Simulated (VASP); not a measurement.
# GaP (F-43m) in VASP: a series of runs

The runs below take GaP through relaxation of cell and atoms, single point, with LDA.

All numbers are computed with VASP 6.6.1; they aren't measurements. Logs are shortened: lines on timing, memory, paths and dates and some standing lists are left out, and cuts for length are marked.

### 1 The cell of the first run

Symmetry: F-43m, No. 216, cubic system. The conventional cell has a = 5.450 Å, b = 5.450 Å, c = 5.450 Å, α = 90.00°, β = 90.00°, γ = 90.00°. Within 3.1 Å of Ga (site symmetry -43m) lie 4 P at 2.36 Å. P (site symmetry -43m) has 4 Ga at 2.36 Å within 3.1 Å.

### 2 Relaxation of cell and atoms, LDA

INCAR reads:

```
  PREC = Accurate
  ENCUT = 500
  EDIFF = 1E-7
  ISMEAR = 0
  SIGMA = 0.01
  LREAL = F
  LASPH = T
  NELM = 120
  ALGO = Normal
  ISIF = 3
  LWAVE = F
  LCHARG = F
  IBRION = 2
  NSW = 80
  EDIFFG = -0.002
  GGA_COMPAT = F
  NELMIN = 4
```

KPOINTS reads:

```
regular mesh
0
Gamma
  8 8 8
```

POSCAR reads:

```
GaP
1.0
    0.0000000000      2.7250000000      2.7250000000
    2.7250000000      0.0000000000      2.7250000000
    2.7250000000      2.7250000000      0.0000000000
Ga P
1 1
Direct
    0.0000000000      0.0000000000      0.0000000000
    0.2500000000      0.2500000000      0.2500000000
```

Potentials or basis: VASP PAW LDA potentials, release 64 (Ga_d, P).

Command:

```bash
$ cat potpaw_LDA.64/Ga_d/POTCAR potpaw_LDA.64/P/POTCAR > POTCAR
$ mpirun -np 1 vasp_std > vasp.out
```

OUTCAR:

```text
PREC = Accurate
   ENCUT = 500
   EDIFF = 1E-7
   ISMEAR = 0
   LREAL = F
   LASPH = T
   NELM = 120
   ISIF = 3
   IBRION = 2
   NSW = 80
   EDIFFG = -0.002
   NELMIN = 4

 ion  position               nearest neighbor table
   1  0.000  0.000  0.000-   2 2.36   2 2.36   2 2.36   2 2.36
   2  0.250  0.250  0.250-   1 2.36   1 2.36   1 2.36   1 2.36

  LATTYP: Found a face centered cubic cell.
 ALAT       =     5.4500000000

  Lattice vectors:

 A1 = (   0.0000000000,   2.7250000000,   2.7250000000)
 A2 = (   2.7250000000,   0.0000000000,   2.7250000000)
 A3 = (   2.7250000000,   2.7250000000,   0.0000000000)

Analysis of symmetry for initial positions (statically):
=====================================================================
 Subroutine PRICEL returns:
 Original cell was already a primitive cell.

 Routine SETGRP: Setting up the symmetry group for a
 face centered cubic supercell.

 Subroutine GETGRP returns: Found 24 space group operations
 (whereof 24 operations were pure point group operations)
 out of a pool of 48 trial point group operations.

The static configuration has the point symmetry T_d .

Analysis of symmetry for dynamics (positions and initial velocities):
=====================================================================
 Subroutine PRICEL returns:
 Original cell was already a primitive cell.

 Routine SETGRP: Setting up the symmetry group for a
 face centered cubic supercell.

 Subroutine GETGRP returns: Found 24 space group operations
 (whereof 24 operations were pure point group operations)
 out of a pool of 48 trial point group operations.

The dynamic configuration has the point symmetry T_d .

 Subroutine INISYM returns: Found 24 space group operations
 (whereof 24 operations are pure point group operations),
 and found     1 'primitive' translations

----------------------------------------------------------------------------------------

                                     Primitive cell

  volume of cell :      40.4697

  direct lattice vectors                    reciprocal lattice vectors
     0.000000000  2.725000000  2.725000000    -0.183486239  0.183486239  0.183486239
     2.725000000  0.000000000  2.725000000     0.183486239 -0.183486239  0.183486239
     2.725000000  2.725000000  0.000000000     0.183486239  0.183486239 -0.183486239

  length of vectors
     3.853731957  3.853731957  3.853731957     0.317807488  0.317807488  0.317807488

  position of ions in fractional coordinates (direct lattice)
     0.000000000  0.000000000  0.000000000
[... 100 lines left out ...]
  Fermi-wavevector in a.u.,A,eV,Ry     =   1.249652  2.361500 21.247275  1.561631
  Thomas-Fermi vector in A             =   2.383683
   LORBIT       =      0    0 simple, 1 ext, 2 COOP (PROOUT), +10 PAW based schemes
   GGA     = CA    functional components
   LHFCALC =     F    Hartree Fock is set to
   AEXX    =    0.0000 exact exchange contribution
   IVDW    =     0    specifies the selected vdW correction
   LEPSILON=     F    determine dielectric tensor
   LRPA    =     F    only Hartree local field effects (RPA)
 conjugate gradient relaxation of ions
 non-spin polarized calculation
 Gauss-broadening in eV      SIGMA  =   0.01
  energy-cutoff  :      500.00
  volume of cell :       40.47
 maximum number of plane-waves:      1036
   NGX = 13   NGY = 13   NGZ = 13

--------------------------------------- Ionic step        1  -------------------------------------------

 number of electron      18.0000016 magnetization

 Free energy of the ion-electron system (eV)
  ---------------------------------------------------
  ext. energy  EPLUGINS =         0.00000000
  ---------------------------------------------------
  free energy    TOTEN  =       -10.44035807 eV

  energy without entropy =      -10.44035807  energy(sigma->0) =      -10.44035807

------------------------ aborting loop because EDIFF is reached ----------------------------------------

  FORCE on cell =-STRESS in cart. coord.  units (eV):
  Direction    XX          YY          ZZ          XY          YZ          ZX
  --------------------------------------------------------------------------------------
  -------------------------------------------------------------------------------------
  Total       -0.6626562     -0.6626562     -0.6626562     -0.0000000      0.0000000      0.0000000
  in kB      -26.2342899    -26.2342899    -26.2342899     -0.0000000      0.0000000      0.0000000
  external PRESSURE =     -26.2342899 kB  Pullay stress =       0.0000000 kB
[... 59 lines left out ...]
--------------------------------------- Ionic step        3  -------------------------------------------

 number of electron      17.9999999 magnetization

 Free energy of the ion-electron system (eV)
  ---------------------------------------------------
  ext. energy  EPLUGINS =         0.00000000
  ---------------------------------------------------
  free energy    TOTEN  =       -10.45086841 eV

  energy without entropy =      -10.45086841  energy(sigma->0) =      -10.45086841

 E-fermi :   4.9195     XC(G=0): -10.3052

 val. band max:        4.8356382106   @ k =   0.0000   0.0000   0.0000
 cond. band min:       6.2676445206   @ k =   0.5000   0.5000   0.0000
 fundamental gap:      1.4320063100
 Fermi energy:         4.9194863133

 k-point     1 :       0.0000    0.0000    0.0000
  band No.  band energies     occupation
      1      -9.9279      2.00000
      2      -9.9279      2.00000
      3      -9.9279      2.00000
      4      -9.8200      2.00000
      5      -9.8200      2.00000
      6      -7.9154      2.00000
      7       4.8356      2.00000
      8       4.8356      2.00000
      9       4.8356      2.00000
     10       6.7349      0.00000
     11       8.6193      0.00000
     12       8.6193      0.00000
     13       8.6193      0.00000
[... 354 lines left out ...]
  band No.  band energies     occupation
      1     -10.0196      2.00000
      2      -9.8948      2.00000
      3      -9.8811      2.00000
      4      -9.8260      2.00000
      5      -9.8121      2.00000
      6      -5.2959      2.00000
      7      -1.8131      2.00000
      8       1.4765      2.00000
      9       2.7884      2.00000
     10       8.2697      0.00000
     11       8.9877      0.00000
     12      11.2960      0.00000
     13      12.7340      0.00000

 [... further k-points ...]

------------------------ aborting loop because EDIFF is reached ----------------------------------------

  FORCE on cell =-STRESS in cart. coord.  units (eV):
  Direction    XX          YY          ZZ          XY          YZ          ZX
  --------------------------------------------------------------------------------------
  -------------------------------------------------------------------------------------
  Total       -0.0017898     -0.0017898     -0.0017898      0.0000000      0.0000000      0.0000000
  in kB       -0.0731072     -0.0731072     -0.0731072      0.0000000      0.0000000      0.0000000
  external PRESSURE =      -0.0731072 kB  Pullay stress =       0.0000000 kB
[... 17 lines left out ...]
  FREE ENERGIE OF THE ION-ELECTRON SYSTEM (eV)
  ---------------------------------------------------
  free  energy   TOTEN  =       -10.4508684072 eV

  energy  without entropy=      -10.4508684072  energy(sigma->0) =      -10.45086841

 reached required accuracy - stopping structural energy minimisation
```

CONTCAR:

```text
GaP
   1.00000000000000
    -0.0000000000000000    2.6967592429698031    2.6967592429698031
     2.6967592429698031    0.0000000000000000    2.6967592429698031
     2.6967592429698031    2.6967592429698031    0.0000000000000000
  Ga              P
     1     1
Direct
     0.0000000000000000    0.0000000000000000    0.0000000000000000
     0.2500000000000000    0.2500000000000000    0.2500000000000000

  0.00000000E+00  0.00000000E+00  0.00000000E+00
  0.00000000E+00  0.00000000E+00  0.00000000E+00
```

It took 42 s on 1 thread of Intel Xeon 8481C, shared host; peak memory 0.15 GiB.

Results:

| Property | Result |
| --- | --- |
| Free energy | -10.4509 eV |
| Relaxed volume | 19.61 Å³/atom |
| Relaxed cell | a = 3.814 Å, b = 3.814 Å, c = 3.814 Å, α = 60.00°, β = 60.00°, γ = 60.00° |
| Space group after relaxing (to 0.1 Å) | F-43m (No. 216) |
| Energy gained by relaxing | 5.3 meV/atom |
| Ionic steps | 3 |
| Pressure after relaxing | 0.0 GPa |
| Band gap on the k mesh | 1.43 eV (least direct gap 1.90 eV) |

Step by step:
```
step  energy change (eV)  largest force (eV/Å)  pressure (GPa)  volume (Å³)
   1              0.0000                0.0000           -2.62        40.47
   2             -0.0072                0.0000            1.59        38.56
   3             -0.0105                0.0000           -0.01        39.22
```

Final structure:
```
CELL_PARAMETERS angstrom
0.00000 2.69676 2.69676
2.69676 0.00000 2.69676
2.69676 2.69676 0.00000
ATOMIC_POSITIONS crystal
Ga 0.00000 0.00000 0.00000
P 0.25000 0.25000 0.25000
```

A k mesh can miss the band edges.

### 3 Single point, LDA

This run uses another cell than the first one, of 19.59 Å³/atom.

INCAR reads:

```
SYSTEM = GaP
ALGO     = Normal         ! electronic algorithm
EDIFF    = 1E-6           ! SCF threshold, eV
ENCUT    = 500            ! plane-wave cutoff, eV
GGA      = CA             ! functional
GGA_COMPAT= .FALSE.      
ISIF     = 2              ! what is computed and relaxed
ISMEAR   = 0              ! smearing method
LASPH    = .TRUE.         ! aspherical terms in the spheres
LCHARG   = .FALSE.        ! write CHGCAR
LREAL    = .FALSE.        ! projectors in reciprocal space
LWAVE    = .FALSE.        ! write WAVECAR
NBANDS   = 16             ! bands
NELM     = 120            ! most SCF steps
PREC     = Accurate       ! precision mode
SIGMA    = 0.01           ! smearing width, eV
```

KPOINTS reads:

```
k-points
0
G
  8 8 8
  0 0 0
```

POSCAR reads:

```
GaP
1.0
    0.0000000000      2.6956488445      2.6956488445
    2.6956488445      0.0000000000      2.6956488445
    2.6956488445      2.6956488445      0.0000000000
Ga P
1 1
Direct
    0.0000000000      0.0000000000      0.0000000000
    0.2500000000      0.2500000000      0.2500000000
```

Potentials or basis: VASP PAW LDA potentials, release 64 (Ga_d, P).

Command:

```bash
$ cat potpaw_LDA.64/Ga_d/POTCAR potpaw_LDA.64/P/POTCAR > POTCAR
$ mpirun -np 1 vasp_std > vasp.out
```

OUTCAR:

```text
SYSTEM = GaP
   EDIFF = 1E-6
   ENCUT = 500
   GGA = CA
   ISIF = 2
   ISMEAR = 0
   LASPH = .TRUE.
   LREAL = .FALSE.
   NELM = 120
   PREC = Accurate

 ion  position               nearest neighbor table
   1  0.000  0.000  0.000-   2 2.33   2 2.33   2 2.33   2 2.33
   2  0.250  0.250  0.250-   1 2.33   1 2.33   1 2.33   1 2.33

  LATTYP: Found a face centered cubic cell.
 ALAT       =     5.3912976890

  Lattice vectors:

 A1 = (   0.0000000000,   2.6956488445,   2.6956488445)
 A2 = (   2.6956488445,   0.0000000000,   2.6956488445)
 A3 = (   2.6956488445,   2.6956488445,   0.0000000000)

Analysis of symmetry for initial positions (statically):
=====================================================================
 Subroutine PRICEL returns:
 Original cell was already a primitive cell.

 Routine SETGRP: Setting up the symmetry group for a
 face centered cubic supercell.

 Subroutine GETGRP returns: Found 24 space group operations
 (whereof 24 operations were pure point group operations)
 out of a pool of 48 trial point group operations.

The static configuration has the point symmetry T_d .

Analysis of symmetry for dynamics (positions and initial velocities):
=====================================================================
 Subroutine PRICEL returns:
 Original cell was already a primitive cell.

 Routine SETGRP: Setting up the symmetry group for a
 face centered cubic supercell.

 Subroutine GETGRP returns: Found 24 space group operations
 (whereof 24 operations were pure point group operations)
 out of a pool of 48 trial point group operations.

The dynamic configuration has the point symmetry T_d .

 Subroutine INISYM returns: Found 24 space group operations
 (whereof 24 operations are pure point group operations),
 and found     1 'primitive' translations

----------------------------------------------------------------------------------------

                                     Primitive cell

  volume of cell :      39.1760
[... 108 lines left out ...]
     AMIX     =   0.40;   BMIX     =  1.00
     AMIX_MAG =   1.60;   BMIX_MAG =  1.00
  volume/ion in A,a.u.               =      19.59       132.19
  Fermi-wavevector in a.u.,A,eV,Ry     =   1.263259  2.387213 21.712489  1.595823
  Thomas-Fermi vector in A             =   2.396625
   LORBIT       =      0    0 simple, 1 ext, 2 COOP (PROOUT), +10 PAW based schemes
   GGA     = CA    functional components
   LHFCALC =     F    Hartree Fock is set to
   AEXX    =    0.0000 exact exchange contribution
   IVDW    =     0    specifies the selected vdW correction
   LEPSILON=     F    determine dielectric tensor
   LRPA    =     F    only Hartree local field effects (RPA)
 non-spin polarized calculation
 Gauss-broadening in eV      SIGMA  =   0.01
  energy-cutoff  :      500.00
  volume of cell :       39.18
 maximum number of plane-waves:      1006
   NGX = 13   NGY = 13   NGZ = 13

 number of electron      17.9999998 magnetization

 Free energy of the ion-electron system (eV)
  ---------------------------------------------------
  ext. energy  EPLUGINS =         0.00000000
  ---------------------------------------------------
  free energy    TOTEN  =       -10.45066228 eV

  energy without entropy =      -10.45066228  energy(sigma->0) =      -10.45066228

 E-fermi :   4.9423     XC(G=0): -10.3108

 val. band max:        4.8485799424   @ k =   0.0000   0.0000   0.0000
 cond. band min:       6.2781880584   @ k =   0.5000   0.5000   0.0000
 fundamental gap:      1.4296081159
 Fermi energy:         4.9422605903

 k-point     1 :       0.0000    0.0000    0.0000
  band No.  band energies     occupation
      1      -9.9173      2.00000
      2      -9.9173      2.00000
      3      -9.9173      2.00000
      4      -9.8090      2.00000
      5      -9.8090      2.00000
      6      -7.9120      2.00000
[... 433 lines left out ...]
      3      -9.8703      2.00000
      4      -9.8151      2.00000
      5      -9.8010      2.00000
      6      -5.2876      2.00000
[... 8 lines left out ...]
     15      16.8444      0.00000
     16      17.4334      0.00000

 [... further k-points ...]

------------------------ aborting loop because EDIFF is reached ----------------------------------------

  FORCE on cell =-STRESS in cart. coord.  units (eV):
  Direction    XX          YY          ZZ          XY          YZ          ZX
  --------------------------------------------------------------------------------------
  -------------------------------------------------------------------------------------
  Total        0.0182266      0.0182266      0.0182266      0.0000000      0.0000000     -0.0000000
  in kB        0.7454131      0.7454131      0.7454131      0.0000000      0.0000000     -0.0000000
  external PRESSURE =       0.7454131 kB  Pullay stress =       0.0000000 kB

 VOLUME and BASIS-vectors are now :
 -----------------------------------------------------------------------------
  energy-cutoff  :      500.00
  volume of cell :       39.18
      direct lattice vectors                 reciprocal lattice vectors
     0.000000000  2.695648844  2.695648844    -0.185484100  0.185484100  0.185484100
     2.695648844  0.000000000  2.695648844     0.185484100 -0.185484100  0.185484100
     2.695648844  2.695648844  0.000000000     0.185484100  0.185484100 -0.185484100

 POSITION                                       TOTAL-FORCE (eV/Angst)
 -----------------------------------------------------------------------------------
      0.00000      0.00000      0.00000         0.000000     -0.000000      0.000000
      1.34782      1.34782      1.34782        -0.000000      0.000000     -0.000000
 -----------------------------------------------------------------------------------
    total drift:                                0.000000      0.000000      0.000000

  FREE ENERGIE OF THE ION-ELECTRON SYSTEM (eV)
  ---------------------------------------------------
  free  energy   TOTEN  =       -10.4506622764 eV

  energy  without entropy=      -10.4506622764  energy(sigma->0) =      -10.45066228
```

OSZICAR:

```text
N       E                     dE             d eps       ncg     rms          rms(c)
DAV:   1     0.793492387982E+02    0.79349E+02   -0.88327E+03   952   0.160E+03
DAV:   2    -0.451592607286E+01   -0.83865E+02   -0.80042E+02  1024   0.311E+02
DAV:   3    -0.106797634337E+02   -0.61638E+01   -0.61409E+01  1168   0.647E+01
DAV:   4    -0.107830417501E+02   -0.10328E+00   -0.10325E+00  1152   0.912E+00
DAV:   5    -0.107850500895E+02   -0.20083E-02   -0.20081E-02  1200   0.111E+00    0.449E+00
DAV:   6    -0.105061170925E+02    0.27893E+00   -0.36625E-01  1416   0.106E+01    0.290E+00
DAV:   7    -0.104553790599E+02    0.50738E-01   -0.89997E-02  1224   0.211E+00    0.107E+00
DAV:   8    -0.104507009573E+02    0.46781E-02   -0.11888E-02  1128   0.120E+00    0.215E-01
DAV:   9    -0.104506584516E+02    0.42506E-04   -0.10121E-03  1344   0.402E-01    0.606E-02
DAV:  10    -0.104506563111E+02    0.21405E-05   -0.55202E-05  1432   0.914E-02    0.252E-02
DAV:  11    -0.104506625351E+02   -0.62240E-05   -0.97161E-06  1184   0.442E-02    0.872E-03
DAV:  12    -0.104506622764E+02    0.25870E-06   -0.48601E-07   784   0.772E-03
   1 F= -.10450662E+02 E0= -.10450662E+02  d E =-.254169E-42
```

Wall time 14 s (1 thread of Intel Xeon 8481C, shared host); peak memory 0.15 GiB.

What came out:

* Free energy: -10.4507 eV
* Pressure: 0.1 GPa
* Band gap on the k mesh: 1.43 eV (least direct gap 1.91 eV)

Levels at points of the mesh, in eV from the valence-band top:
```
           k point  band 7  band 8  band 9  band 10  band 11  band 12
(0.00, 0.00, 0.00)    0.00    0.00    0.00     1.91     3.78     3.78
(0.50, 0.00, 0.00)   -6.90   -1.18   -1.18     1.62     4.62     4.62
(0.50, 0.50, 0.00)   -7.00   -2.82   -2.82     1.43     1.65    10.70
```

A k mesh can miss the band edges.
